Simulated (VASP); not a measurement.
# BN (Fmm2) in VASP: a series of runs, part 2 of 2

VASP 6.6.1. The steps go on from the part before.

## (4) Single point, PBEsol

This run uses another cell than the first one, of 10.23 Å³/atom.

INCAR reads:

```
  PREC = Accurate
  ENCUT = 600
  EDIFF = 1E-6
  ISMEAR = 0
  SIGMA = 0.01
  LREAL = F
  LASPH = T
  NELM = 120
  ALGO = Normal
  ISIF = 2
  LWAVE = F
  LCHARG = T
  GGA = PS
  LELF = T
  LVHAR = T
  NBANDS = 11
  GGA_COMPAT = F
```

KPOINTS reads:

```
Automatic mesh
0
Gamma
  10 10 10
```

POSCAR reads:

```
BN
1.0
    0.0000000000      3.5861435972      2.2223783512
    1.2841564711      0.0000000000      2.2223783512
    1.2841564711      3.5861435972      0.0000000000
B N
1 1
Direct
    0.0000486500      0.0000486500      0.9999513500
    0.6666666667      0.6666666667      0.3333333333
```

Potentials or basis: VASP PAW PBE potentials, release 64 (B, N).

On the command line:

```sh
> cat potpaw_PBE.64/B/POTCAR potpaw_PBE.64/N/POTCAR > POTCAR
> mpirun -np 1 vasp_std > vasp.out
```

OUTCAR:

```text
PREC = Accurate
   ENCUT = 600
   EDIFF = 1E-6
   ISMEAR = 0
   LREAL = F
   LASPH = T
   NELM = 120
   ISIF = 2
   GGA = PS

 ion  position               nearest neighbor table
   1  0.000  0.000  1.000-   2 1.48   2 1.48   2 1.48
   2  0.667  0.667  0.333-   1 1.48   1 1.48   1 1.48

  LATTYP: Found a face centered orthorhombic cell.
 ALAT       =     2.5683129422
 B/A-ratio  =     1.7306133647
 C/A-ratio  =     2.7926064136

  Lattice vectors:

 A1 = (  -0.0000000000,   3.5861435972,   2.2223783512)
 A2 = (  -1.2841564711,   3.5861435972,   0.0000000000)
 A3 = (  -1.2841564711,   0.0000000000,   2.2223783512)

Analysis of symmetry for initial positions (statically):
=====================================================================
 Subroutine PRICEL returns:
 Original cell was already a primitive cell.

 Routine SETGRP: Setting up the symmetry group for a
 face centered orthorhombic supercell.

 Subroutine GETGRP returns: Found  4 space group operations
 (whereof  4 operations were pure point group operations)
 out of a pool of  8 trial point group operations.

The static configuration has the point symmetry C_2v.

Analysis of symmetry for dynamics (positions and initial velocities):
=====================================================================
 Subroutine PRICEL returns:
 Original cell was already a primitive cell.

 Routine SETGRP: Setting up the symmetry group for a
 face centered orthorhombic supercell.

 Subroutine GETGRP returns: Found  4 space group operations
 (whereof  4 operations were pure point group operations)
 out of a pool of  8 trial point group operations.

The dynamic configuration has the point symmetry C_2v.

 Subroutine INISYM returns: Found  4 space group operations
 (whereof  4 operations are pure point group operations),
 and found     1 'primitive' translations

----------------------------------------------------------------------------------------

                                     Primitive cell

  volume of cell :      20.4689

  direct lattice vectors                    reciprocal lattice vectors
     0.000000000  3.586143597  2.222378351    -0.389360651  0.139425538  0.224984193
     1.284156471  0.000000000  2.222378351     0.389360651 -0.139425538  0.224984193
     1.284156471  3.586143597  0.000000000     0.389360651  0.139425538 -0.224984193

  length of vectors
     4.218932500  2.566714510  3.809131626     0.470806844  0.470806844  0.470806844

  position of ions in fractional coordinates (direct lattice)
     0.000048650  0.000048650  0.999951350
     0.666666667  0.666666667  0.333333333

  ion indices of the primitive-cell ions
   primitive index   ion index
                 1           1
                 2           2

----------------------------------------------------------------------------------------

 KPOINTS: Automatic mesh

Automatic generation of k-mesh.
 Grid dimensions read from file:
 generate k-points for:   10   10   10
[... 22 lines left out ...]
  0.100000 -0.000000 -0.000000      8.000000
  0.200000 -0.000000 -0.000000      8.000000
  0.300000  0.000000  0.000000      8.000000
  0.400000 -0.000000 -0.000000      8.000000
  0.500000  0.000000  0.000000      4.000000
[... 16 lines left out ...]
  0.300000  0.300000  0.000000      2.000000
  0.400000  0.300000 -0.000000      8.000000
 [... further k-points ...]
   k-points           NKPTS =    171   k-points in BZ     NKDIM =    171   number of bands    NBANDS=     11
   number of dos      NEDOS =    301   number of ions     NIONS =      2
   total plane-waves  NPLWV =  25920
   dimension x,y,z NGX =    36 NGY =   24 NGZ =   30
   dimension x,y,z NGXF=    72 NGYF=   48 NGZF=   60
   ions per type =               1   1
   NGX,Y,Z   is equivalent  to a cutoff of  14.19, 15.54, 13.09 a.u.
   NGXF,Y,Z  is equivalent  to a cutoff of  28.37, 31.09, 26.19 a.u.
 SYSTEM =  unknown system
   PREC   = accura    normal or accurate (medium, high low for compatibility)
   ISTART =      0    job   : 0-new  1-cont  2-samecut
   ICHARG =      2    charge: 1-file 2-atom 10-const
   ISPIN  =      1    spin polarized calculation?
   LNONCOLLINEAR =      F non collinear calculations
   LSORBIT =      F    spin-orbit coupling
   LASPH  =      T    aspherical Exc in radial PAW
   ENCUT  =  600.0 eV  44.10 Ry    6.64 a.u.   8.43  5.13  7.61*2*pi/ulx,y,z
   NELM   =    120;   NELMIN=  2; NELMDL= -5     # of ELM steps
   EDIFF  = 0.1E-05   stopping-criterion for ELM
   LREAL  =      F    real-space projection
   EDIFFG = 0.1E-04   stopping-criterion for IOM
   NSW    =      0    number of steps for IOM
   IBRION =     -1    ionic relax: 0-MD 1-quasi-New 2-CG
   NFREE  =      0    steps in history (QN), initial steepest desc. (CG)
   ISIF   =      2    stress and relaxation
   ISYM   =      2    0-nonsym 1-usesym 2-fastsym
   POTIM  = 0.5000    time-step for ionic-motion
   TEBEG  =    0.0;   TEEND  =   0.0 temperature during run
   PSTRESS=    0.0 pullay stress
   NELECT =       8.0000    total number of electrons
   NUPDOWN=      -1.0000    fix difference up-down
   EMIN   =  10.00;   EMAX   =-10.00  energy-range for DOS
   EFERMI =   0.00;   METHOD = LEGACY
   ISMEAR =     0;   SIGMA  =   0.01  broadening in eV -4-tet -1-fermi 0-gaus
   EFERMI_NEDOS =   21; number of points for ismear=-14 and -15
   IALGO  =     38    algorithm
   IMIX   =      4    mixing-type and parameters
     AMIX     =   0.40;   BMIX     =  1.00
     AMIX_MAG =   1.60;   BMIX_MAG =  1.00
  volume/ion in A,a.u.               =      10.23        69.07
  Fermi-wavevector in a.u.,A,eV,Ry     =   1.196943  2.261895 19.492707  1.432674
  Thomas-Fermi vector in A             =   2.332871
   LORBIT       =      0    0 simple, 1 ext, 2 COOP (PROOUT), +10 PAW based schemes
   GGA     = PS    functional components
   LHFCALC =     F    Hartree Fock is set to
   AEXX    =    0.0000 exact exchange contribution
   IVDW    =     0    specifies the selected vdW correction
   LEPSILON=     F    determine dielectric tensor
   LRPA    =     F    only Hartree local field effects (RPA)
 non-spin polarized calculation
 Gauss-broadening in eV      SIGMA  =   0.01
  energy-cutoff  :      600.00
  volume of cell :       20.47
 maximum number of plane-waves:       698
 NGX is ok and might be reduce to    36

 number of electron       8.0000000 magnetization

 Free energy of the ion-electron system (eV)
  ---------------------------------------------------
  ext. energy  EPLUGINS =         0.00000000
  ---------------------------------------------------
  free energy    TOTEN  =       -18.21794328 eV

  energy without entropy =      -18.21794328  energy(sigma->0) =      -18.21794328

 E-fermi :   1.3887     XC(G=0):  -9.6428

 val. band max:        1.3393071864   @ k =   0.4000  -0.4000   0.1000
 cond. band min:       5.0838001599   @ k =   0.0000   0.5000   0.5000
 fundamental gap:      3.7444929736
 Fermi energy:         1.3886679400

 k-point     1 :       0.0000    0.0000    0.0000
  band No.  band energies     occupation
      1     -15.9619      2.00000
      2      -2.8115      2.00000
      3      -0.0794      2.00000
      4      -0.0720      2.00000
      5       5.9686      0.00000
      6      12.2427      0.00000
      7      12.2942      0.00000
      8      13.4341      0.00000
      9      14.4119      0.00000
     10      25.5055      0.00000
     11      26.7209      0.00000
[... 309 lines left out ...]
 k-point    24 :       0.4000    0.3000   -0.0000
  band No.  band energies     occupation
      1     -13.8313      2.00000
      2      -5.7248      2.00000
      3      -2.7778      2.00000
      4      -0.1789      2.00000
      5       8.3095      0.00000
      6       9.5596      0.00000
      7      12.4419      0.00000
      8      16.3848      0.00000
      9      18.8171      0.00000
     10      19.6475      0.00000
     11      22.9725      0.00000

 [... further k-points ...]

------------------------ aborting loop because EDIFF is reached ----------------------------------------

  FORCE on cell =-STRESS in cart. coord.  units (eV):
  Direction    XX          YY          ZZ          XY          YZ          ZX
  --------------------------------------------------------------------------------------
  -------------------------------------------------------------------------------------
  Total       -2.8470536     -0.0381600     -2.8380939      0.0000000      0.0000000      0.0000000
  in kB     -222.8499881     -2.9869327   -222.1486742      0.0000000      0.0000000      0.0000000
  external PRESSURE =    -149.3285317 kB  Pullay stress =       0.0000000 kB

 VOLUME and BASIS-vectors are now :
 -----------------------------------------------------------------------------
  energy-cutoff  :      600.00
  volume of cell :       20.47
      direct lattice vectors                 reciprocal lattice vectors
     0.000000000  3.586143597  2.222378351    -0.389360651  0.139425538  0.224984193
     1.284156471  0.000000000  2.222378351     0.389360651 -0.139425538  0.224984193
     1.284156471  3.586143597  0.000000000     0.389360651  0.139425538 -0.224984193

 POSITION                                       TOTAL-FORCE (eV/Angst)
 -----------------------------------------------------------------------------------
      1.28416      3.58614      0.00022         0.000000      0.000000      0.008987
      1.28416      3.58614      2.96317         0.000000      0.000000     -0.008987
 -----------------------------------------------------------------------------------
    total drift:                                0.000000     -0.000000     -0.000028

  FREE ENERGIE OF THE ION-ELECTRON SYSTEM (eV)
  ---------------------------------------------------
  free  energy   TOTEN  =       -18.2179432802 eV

  energy  without entropy=      -18.2179432802  energy(sigma->0) =      -18.21794328
```

stdout:

```text
POSCAR found type information on POSCAR B N
 POSCAR found :  2 types and       2 ions
 scaLAPACK will be used
 -----------------------------------------------------------------------------
|                                                                             |
|                                                                             |
|     You enforced a specific xc type in the INCAR file but a different       |
|     I HOPE YOU KNOW WHAT YOU ARE DOING!                                     |
|                                                                             |
 -----------------------------------------------------------------------------

 LDA part: xc-table for (Slater+PW92), standard interpolation
 POSCAR, INCAR and KPOINTS ok, starting setup
 FFT: planning ... GRIDC
 FFT: planning ... GRID_SOFT
 FFT: planning ... GRID
 WAVECAR not read
 entering main loop
```

It took 50 s on 1 thread of Intel Xeon Platinum 8259CL at 2.50GHz (Skylake/Cascade Lake), shared host; peak memory 0.19 GiB.

Results:

- Free energy: -18.2179 eV
- Pressure: -14.9 GPa
- Largest force: 0.009 eV/Å
- Band gap on the k mesh: 3.74 eV (least direct gap 4.50 eV)

Forces on the atoms (eV/Å):
```
B    0.000  0.000  0.009
N    0.000  0.000 -0.009
```

Stress tensor (GPa, compression positive):
```
-22.28   0.00   0.00
  0.00  -0.30   0.00
  0.00   0.00 -22.21
```

Caveat: the stress differs along the axes, from -22 to -0 GPa; the PAW data sets were made with another functional, which shifts forces and pressure a little. A k mesh can miss the band edges.

## (5) Single point, PBEsol

This run uses another cell than the first one, of 10.61 Å³/atom.

INCAR reads:

```
PREC = Accurate ; ENCUT = 600
EDIFF = 1E-6 ; ISMEAR = 0
SIGMA = 0.01 ; LREAL = F
LASPH = T ; NELM = 120
ALGO = Normal ; ISIF = 2
LWAVE = F ; LCHARG = T
GGA = PS ; LELF = T
LVHAR = T ; NBANDS = 11
GGA_COMPAT = F
```

KPOINTS is that of step 4.

POSCAR reads:

```
BN
1.0
    0.0000000000      3.6298813663      2.2494831976
    1.2998184594      0.0000000000      2.2494831976
    1.2998184594      3.6298813663      0.0000000000
B N
1 1
Direct
    0.0000486500      0.0000486500      0.9999513500
    0.6666666667      0.6666666667      0.3333333333
```

On the command line:

```sh
> cat potpaw_PBE.64/B/POTCAR potpaw_PBE.64/N/POTCAR > POTCAR
> mpirun -np 1 vasp_std > vasp.out
```

Run time: 46 s. Hardware: 1 thread of Intel Xeon Platinum 8259CL at 2.50GHz (Skylake/Cascade Lake), shared host; peak memory 0.19 GiB.

It converged, with:

| Property | Result |
| --- | --- |
| Free energy | -18.1342 eV |
| Pressure | -20.9 GPa |
| Largest force | 0.007 eV/Å |
| Band gap on the k mesh | 3.72 eV (least direct gap 4.41 eV) |

Forces on the atoms (eV/Å):
```
B    0.000  0.000  0.007
N    0.000  0.000 -0.007
```

Stress tensor (GPa, compression positive):
```
-31.13   0.00   0.00
  0.00  -0.38   0.00
  0.00   0.00 -31.06
```

Levels at points of the mesh, in eV from the valence-band top:
```csv
k point,band 2,band 3,band 4,band 5,band 6,band 7
"(0.00, 0.00, 0.00)",-4.01,-1.45,-1.44,4.57,10.62,10.67
"(0.50, 0.00, 0.00)",-8.50,-3.98,-0.85,4.40,8.67,12.48
"(0.50, 0.50, 0.00)",-8.57,-3.97,-0.43,5.38,8.36,11.51
"(0.50, 0.00, 0.50)",-5.45,-1.46,-1.44,8.84,10.00,10.58
"(0.00, 0.50, 0.50)",-8.41,-4.00,-1.23,3.72,8.73,13.55
```

Caveat: the stress differs along the axes, from -31 to -0 GPa; the PAW data sets were made with another functional, which shifts forces and pressure a little.

## (6) Overview

```csv
cell,gap on the mesh (eV),pressure (GPa),largest force (eV/Å)
"a = 4.057, b = 2.468, c = 3.662 Å, angles 80.3, 36.8, 62.9°, 2 atoms",3.81,10.9,0.02
"a = 4.166, b = 2.535, c = 3.762 Å, angles 80.3, 36.8, 62.9°, 2 atoms",3.77,-7.8,0.01
"a = 4.219, b = 2.567, c = 3.809 Å, angles 80.3, 36.8, 62.9°, 2 atoms",3.74,-14.9,0.01
"a = 4.270, b = 2.598, c = 3.856 Å, angles 80.3, 36.8, 62.9°, 2 atoms",3.72,-20.9,0.01
```

Alike in all rows: task single point; level PBEsol; potentials or basis VASP PAW PBE potentials, release 64 (B, N); no spin polarisation; k mesh 10 × 10 × 10; cutoff (eV) 600; smearing gaussian 0.01 eV.

Caveats: the PAW data sets were made with another functional, which shifts forces and pressure a little; the stress differs along the axes, from 0 to 16 GPa (at least some runs); the stress differs along the axes, from -12 to -0 GPa (at least some runs); the stress differs along the axes, from -22 to -0 GPa (at least some runs); the stress differs along the axes, from -31 to -0 GPa (at least some runs).

Absolute energies hang on the potentials; compare differences alone.
